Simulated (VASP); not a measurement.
Set up this calculation in VASP 6.6.1, as the native input.

```
Task                   : single point
Functional             : PBE
Potentials or basis    : VASP PAW PBE potentials, release 64 (B, As)
Cutoff                 : 420 eV
k mesh                 : 12 × 12 × 1
Occupations            : gaussian, width 0.04 eV
Spin                   : no spin polarisation
Dipole correction      : yes
Further INCAR settings : ALGO = Normal; EDIFF = 1e-06; NBANDS = 11; NELMDL = -8
```

The structure of BAs lies in POSCAR:

```
BAs
1.0
    3.3449295394      0.0000000000      0.0000000000
   -1.6724647697      2.8967939550      0.0000000000
    0.0000000000      0.0000000000     21.3200000000
B As
1 1
Direct
    0.3333333333      0.6666666667      0.6485719938
    0.0000000000      0.0000000000      0.6454860882
```

One way to write it, as run:

INCAR

```
SYSTEM = BAs
PREC = Accurate ; ENCUT = 420
EDIFF = 1E-6 ; ISMEAR = 0
SIGMA = 0.04 ; LREAL = .FALSE.
LASPH = .TRUE. ; NELM = 120
ALGO = Normal ; ISIF = 2
LWAVE = .FALSE. ; LCHARG = .FALSE.
LDIPOL = .TRUE. ; IDIPOL = 3
DIPOL = 0.5 0.5 0.647 ; GGA = PE
NBANDS = 11 ; GGA_COMPAT = .FALSE.
NELMDL = -8
```

KPOINTS

```
regular mesh
0
G
  12 12 1
  0 0 0
```

Potentials or basis: VASP PAW PBE potentials, release 64 (B, As).

Launch:

```sh
$ cat potpaw_PBE.64/B/POTCAR potpaw_PBE.64/As/POTCAR > POTCAR
$ mpirun -np 1 vasp_std > vasp.out
```

Results of the run:

The largest force is 0.067 eV/Å. The band gap on the k mesh is 0.73 eV.

It took 38 s on 1 thread of AMD EPYC 9R45 96-Core Processor (Zen 5) (shared host), peak memory 0.24 GiB.
